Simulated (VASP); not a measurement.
# TiB2 (P6/mmm) in VASP: single point with PBEsol

Aim: the single point of TiB2 with PBEsol.

Everything below comes from runs of VASP 6.6.1. Logs are shortened: lines on timing, memory, paths and dates and some standing lists are left out, and cuts for length are marked.

## Step 1: The cell of the first run

The structure is hexagonal, space group P6/mmm (No. 191). Conventional cell: a = 3.029 Å, b = 3.029 Å, c = 3.228 Å, α = 90.00°, β = 90.00°, γ = 120.00°. Within 3.1 Å of Ti (site symmetry 6/mmm) lie 12 B at 2.38 Å and 6 Ti at 3.03 Å. Within 2.4 Å of B (site symmetry -6m2) lie 3 B at 1.75 Å and 6 Ti at 2.38 Å.

## Step 2: Single point, PBEsol

File INCAR:

```
SYSTEM = TiB2
PREC     = Accurate       ! precision mode
ENCUT    = 500            ! plane-wave cutoff, eV
EDIFF    = 1E-6           ! SCF threshold, eV
ISMEAR   = -1             ! smearing method
SIGMA    = 0.15           ! smearing width, eV
LREAL    = .FALSE.        ! projectors in reciprocal space
LASPH    = .TRUE.         ! aspherical terms in the spheres
NELM     = 120            ! most SCF steps
ALGO     = Normal         ! electronic algorithm
ISIF     = 2              ! what is computed and relaxed
LWAVE    = .FALSE.        ! write WAVECAR
LCHARG   = .FALSE.        ! write CHGCAR
GGA      = PS             ! functional
NBANDS   = 16             ! bands
GGA_COMPAT= .FALSE.
```

File KPOINTS:

```
Automatic mesh
0
G
  11 11 9
  0 0 0
```

File POSCAR:

```
TiB2
1.0
    3.0292000000      0.0000000000      0.0000000000
   -1.5146000000      2.6233641531      0.0000000000
    0.0000000000      0.0000000000      3.2284000000
Ti B
1 2
Direct
    0.0000000000      0.0000000000      0.0000000000
    0.3333330000      0.6666670000      0.5000000000
    0.6666670000      0.3333330000      0.5000000000
```

Potentials or basis: VASP PAW PBE potentials, release 64 (Ti_sv, B).

Started as:

```console
$ cat potpaw_PBE.64/Ti_sv/POTCAR potpaw_PBE.64/B/POTCAR > POTCAR
$ mpirun -np 1 vasp_std > vasp.out
```

OUTCAR:

```text
SYSTEM = TiB2
   PREC = Accurate
   ENCUT = 500
   EDIFF = 1E-6
   ISMEAR = -1
   LREAL = .FALSE.
   LASPH = .TRUE.
   NELM = 120
   ISIF = 2
   GGA = PS

 ion  position               nearest neighbor table
   1  0.000  0.000  0.000-   2 2.38   3 2.38   2 2.38   3 2.38   2 2.38   2 2.38   3 2.38   3 2.38
                             3 2.38   3 2.38   2 2.38   2 2.38
   2  0.333  0.667  0.500-   3 1.75   3 1.75   3 1.75   1 2.38   1 2.38   1 2.38   1 2.38   1 2.38
                             1 2.38
   3  0.667  0.333  0.500-   2 1.75   2 1.75   2 1.75   1 2.38   1 2.38   1 2.38   1 2.38   1 2.38
                             1 2.38

  LATTYP: Found a hexagonal cell.
 ALAT       =     3.0292000000
 C/A-ratio  =     1.0657599366

  Lattice vectors:

 A1 = (   3.0292000000,   0.0000000000,   0.0000000000)
 A2 = (  -1.5146000000,   2.6233641531,   0.0000000000)
 A3 = (   0.0000000000,   0.0000000000,   3.2284000000)

Analysis of symmetry for initial positions (statically):
=====================================================================
 Subroutine PRICEL returns:
 Original cell was already a primitive cell.

 Routine SETGRP: Setting up the symmetry group for a
 hexagonal supercell.

 Subroutine GETGRP returns: Found 24 space group operations
 (whereof 24 operations were pure point group operations)
 out of a pool of 24 trial point group operations.

The static configuration has the point symmetry D_6h.

Analysis of symmetry for dynamics (positions and initial velocities):
=====================================================================
 Subroutine PRICEL returns:
 Original cell was already a primitive cell.

 Routine SETGRP: Setting up the symmetry group for a
 hexagonal supercell.

 Subroutine GETGRP returns: Found 24 space group operations
 (whereof 24 operations were pure point group operations)
 out of a pool of 24 trial point group operations.

The dynamic configuration has the point symmetry D_6h.

 Subroutine INISYM returns: Found 24 space group operations
 (whereof 24 operations are pure point group operations),
 and found     1 'primitive' translations

----------------------------------------------------------------------------------------

                                     Primitive cell

  volume of cell :      25.6551

  direct lattice vectors                    reciprocal lattice vectors
     3.029200000  0.000000000  0.000000000     0.330120164  0.190594965  0.000000000
    -1.514600000  2.623364153  0.000000000     0.000000000  0.381189931  0.000000000
     0.000000000  0.000000000  3.228400000     0.000000000  0.000000000  0.309750960

  length of vectors
     3.029200000  3.029200000  3.228400000     0.381189931  0.381189931  0.309750960

  position of ions in fractional coordinates (direct lattice)
     0.000000000  0.000000000  0.000000000
     0.333333000  0.666667000  0.500000000
     0.666667000  0.333333000  0.500000000

  ion indices of the primitive-cell ions
   primitive index   ion index
                 1           1
                 2           2
                 3           3

----------------------------------------------------------------------------------------

 KPOINTS: Automatic mesh

Automatic generation of k-mesh.
 Grid dimensions read from file:
 generate k-points for:   11   11    9

 Generating k-lattice:

  Cartesian coordinates                     Fractional coordinates (reciprocal lattice)
     0.030010924  0.017326815  0.000000000     0.090909091  0.000000000  0.000000000
     0.000000000  0.034653630  0.000000000     0.000000000  0.090909091  0.000000000
     0.000000000  0.000000000  0.034416773     0.000000000  0.000000000  0.111111111

  Length of vectors
     0.034653630  0.034653630  0.034416773

  Shift w.r.t. Gamma in fractional coordinates (k-lattice)
     0.000000000  0.000000000  0.000000000

 Subroutine IBZKPT returns following result:
 ===========================================

 Found     80 irreducible k-points:

 Following reciprocal coordinates:
            Coordinates               Weight
  0.000000  0.000000  0.000000      1.000000
  0.090909  0.000000  0.000000      6.000000
  0.181818  0.000000  0.000000      6.000000
  0.272727  0.000000  0.000000      6.000000
  0.363636 -0.000000  0.000000      6.000000
  0.454545 -0.000000  0.000000      6.000000
[... 16 lines left out ...]
  0.090909  0.090909  0.111111     12.000000
  0.181818  0.090909  0.111111     24.000000
 [... further k-points ...]
   k-points           NKPTS =     80   k-points in BZ     NKDIM =     80   number of bands    NBANDS=     16
   number of dos      NEDOS =    301   number of ions     NIONS =      3
   total plane-waves  NPLWV =  13824
   dimension x,y,z NGX =    24 NGY =   24 NGZ =   24
   dimension x,y,z NGXF=    48 NGYF=   48 NGZF=   48
   ions per type =               1   2
   NGX,Y,Z   is equivalent  to a cutoff of  13.17, 13.17, 12.36 a.u.
   NGXF,Y,Z  is equivalent  to a cutoff of  26.34, 26.34, 24.72 a.u.
 SYSTEM =  TiB2
   PREC   = accura    normal or accurate (medium, high low for compatibility)
   ISTART =      0    job   : 0-new  1-cont  2-samecut
   ICHARG =      2    charge: 1-file 2-atom 10-const
   ISPIN  =      1    spin polarized calculation?
   LNONCOLLINEAR =      F non collinear calculations
   LSORBIT =      F    spin-orbit coupling
   LASPH  =      T    aspherical Exc in radial PAW
   ENCUT  =  500.0 eV  36.75 Ry    6.06 a.u.   5.52  5.52  5.89*2*pi/ulx,y,z
   NELM   =    120;   NELMIN=  2; NELMDL= -5     # of ELM steps
   EDIFF  = 0.1E-05   stopping-criterion for ELM
   LREAL  =      F    real-space projection
   EDIFFG = 0.1E-04   stopping-criterion for IOM
   NSW    =      0    number of steps for IOM
   IBRION =     -1    ionic relax: 0-MD 1-quasi-New 2-CG
   NFREE  =      0    steps in history (QN), initial steepest desc. (CG)
   ISIF   =      2    stress and relaxation
   ISYM   =      2    0-nonsym 1-usesym 2-fastsym
   POTIM  = 0.5000    time-step for ionic-motion
   TEBEG  =    0.0;   TEEND  =   0.0 temperature during run
   PSTRESS=    0.0 pullay stress
   NELECT =      18.0000    total number of electrons
   NUPDOWN=      -1.0000    fix difference up-down
   EMIN   =  10.00;   EMAX   =-10.00  energy-range for DOS
   EFERMI =   0.00;   METHOD = LEGACY
   ISMEAR =    -1;   SIGMA  =   0.15  broadening in eV -4-tet -1-fermi 0-gaus
   EFERMI_NEDOS =   21; number of points for ismear=-14 and -15
   IALGO  =     38    algorithm
   IMIX   =      4    mixing-type and parameters
     AMIX     =   0.40;   BMIX     =  1.00
     AMIX_MAG =   1.60;   BMIX_MAG =  1.00
  volume/ion in A,a.u.               =       8.55        57.71
  Fermi-wavevector in a.u.,A,eV,Ry     =   1.454703  2.748990 28.792122  2.116161
  Thomas-Fermi vector in A             =   2.571823
   LORBIT       =      0    0 simple, 1 ext, 2 COOP (PROOUT), +10 PAW based schemes
   GGA     = PS    functional components
   LHFCALC =     F    Hartree Fock is set to
   AEXX    =    0.0000 exact exchange contribution
   IVDW    =     0    specifies the selected vdW correction
   LEPSILON=     F    determine dielectric tensor
   LRPA    =     F    only Hartree local field effects (RPA)
 non-spin polarized calculation
  energy-cutoff  :      500.00
  volume of cell :       25.66
 maximum number of plane-waves:       678
 NGX is ok and might be reduce to    24

 number of electron      18.0000002 magnetization

 Free energy of the ion-electron system (eV)
  ---------------------------------------------------
  ext. energy  EPLUGINS =         0.00000000
  ---------------------------------------------------
  free energy    TOTEN  =       -25.79662364 eV

  energy without entropy =      -25.76585177  energy(sigma->0) =      -25.78123771

 E-fermi :   9.8681     XC(G=0): -12.8718

 val. band max:        9.8603472586   @ k =   0.1818   0.1818   0.1111
 cond. band min:       9.8871874133   @ k =   0.0909   0.0000   0.3333
 fundamental gap:      0.0268401547
 Fermi energy:         9.8681412229

 k-point     1 :       0.0000    0.0000    0.0000
  band No.  band energies     occupation
      1     -46.7925      2.00000
      2     -23.2513      2.00000
      3     -22.9313      2.00000
      4     -22.9313      2.00000
      5      -3.5623      2.00000
      6       7.3144      2.00000
[... 8 lines left out ...]
     15      15.6739      0.00000
     16      16.8843      0.00000

 k-point     2 :       0.0909    0.0000    0.0000
  band No.  band energies     occupation
      1     -46.7880      2.00000
      2     -23.2457      2.00000
      3     -22.9650      2.00000
      4     -22.9389      2.00000
      5      -3.4031      2.00000
      6       6.8625      2.00000
[... 8 lines left out ...]
     15      16.6073      0.00000
     16      17.3874      0.00000

 k-point     3 :       0.1818    0.0000    0.0000
  band No.  band energies     occupation
      1     -46.7762      2.00000
      2     -23.2307      2.00000
      3     -23.0545      2.00000
      4     -22.9593      2.00000
      5      -2.9366      2.00000
      6       5.7312      2.00000
[... 8 lines left out ...]
     15      17.9910      0.00000
     16      18.4573      0.00000

 k-point     4 :       0.2727    0.0000    0.0000
  band No.  band energies     occupation
      1     -46.7606      2.00000
      2     -23.2110      2.00000
      3     -23.1699      2.00000
      4     -22.9859      2.00000
      5      -2.1916      2.00000
      6       4.2977      2.00000
[... 8 lines left out ...]
     15      17.1705      0.00000
     16      19.0811      0.00000
[... 324 lines left out ...]
 k-point    22 :       0.4545   -0.0000    0.1111
  band No.  band energies     occupation
      1     -46.7360      2.00000
      2     -23.3318      2.00000
      3     -23.2032      2.00000
      4     -23.0220      2.00000
      5       0.0460      2.00000
      6       1.3654      2.00000
[... 8 lines left out ...]
     15      18.0655      0.00000
     16      19.1090      0.00000

 k-point    23 :       0.0909    0.0909    0.1111
  band No.  band energies     occupation
      1     -46.7782      2.00000
      2     -23.2590      2.00000
      3     -23.0221      2.00000
      4     -22.9529      2.00000
      5      -2.9396      2.00000
      6       6.2349      2.00000
[... 8 lines left out ...]
     15      17.5136      0.00000
     16      17.7221      0.00000

 k-point    24 :       0.1818    0.0909    0.1111
  band No.  band energies     occupation
      1     -46.7645      2.00000
      2     -23.2410      2.00000
      3     -23.1188      2.00000
      4     -22.9814      2.00000
      5      -2.3512      2.00000
      6       5.0319      2.00000
[... 8 lines left out ...]
     15      17.7958      0.00000
     16      18.9289      0.00000

 [... further k-points ...]

------------------------ aborting loop because EDIFF is reached ----------------------------------------

  FORCE on cell =-STRESS in cart. coord.  units (eV):
  Direction    XX          YY          ZZ          XY          YZ          ZX
  --------------------------------------------------------------------------------------
  -------------------------------------------------------------------------------------
  Total       -0.5804305     -0.5804305     -1.0531742      0.0000000      0.0000000      0.0000000
  in kB      -36.2482386    -36.2482386    -65.7713768      0.0000000      0.0000000      0.0000000
  external PRESSURE =     -46.0892846 kB  Pullay stress =       0.0000000 kB

 VOLUME and BASIS-vectors are now :
 -----------------------------------------------------------------------------
  energy-cutoff  :      500.00
  volume of cell :       25.66
      direct lattice vectors                 reciprocal lattice vectors
     3.029200000  0.000000000  0.000000000     0.330120164  0.190594965  0.000000000
    -1.514600000  2.623364153  0.000000000     0.000000000  0.381189931  0.000000000
     0.000000000  0.000000000  3.228400000     0.000000000  0.000000000  0.309750960

 POSITION                                       TOTAL-FORCE (eV/Angst)
 -----------------------------------------------------------------------------------
      0.00000      0.00000      0.00000        -0.000000      0.000000     -0.000000
     -0.00000      1.74891      1.61420         0.000000      0.000000     -0.000000
      1.51460      0.87445      1.61420         0.000000      0.000000      0.000000
 -----------------------------------------------------------------------------------
    total drift:                                0.000000      0.000000      0.000000

  FREE ENERGIE OF THE ION-ELECTRON SYSTEM (eV)
  ---------------------------------------------------
  free  energy   TOTEN  =       -25.7966236370 eV

  energy  without entropy=      -25.7658517731  energy(sigma->0) =      -25.78123771
```

Run time: 20 s. Hardware: 1 thread of Intel Xeon (Emerald Rapids), shared host; peak memory 0.16 GiB.

What came out:

| Item | Value |
| --- | --- |
| Free energy | -25.7966 eV |
| Pressure | -4.6 GPa |
| Band gap on the k mesh | zero (bands 9 and 10 overlap by 0.45 eV) |

Stress tensor (GPa, compression positive):
```
-3.62  0.00  0.00
 0.00 -3.62  0.00
 0.00  0.00 -6.58
```

Caveat: the cell stands under tension; the PAW data sets were made with another functional, which shifts forces and pressure a little.

The gap in the log of VASP goes by the Fermi energy; the results here count the filled bands.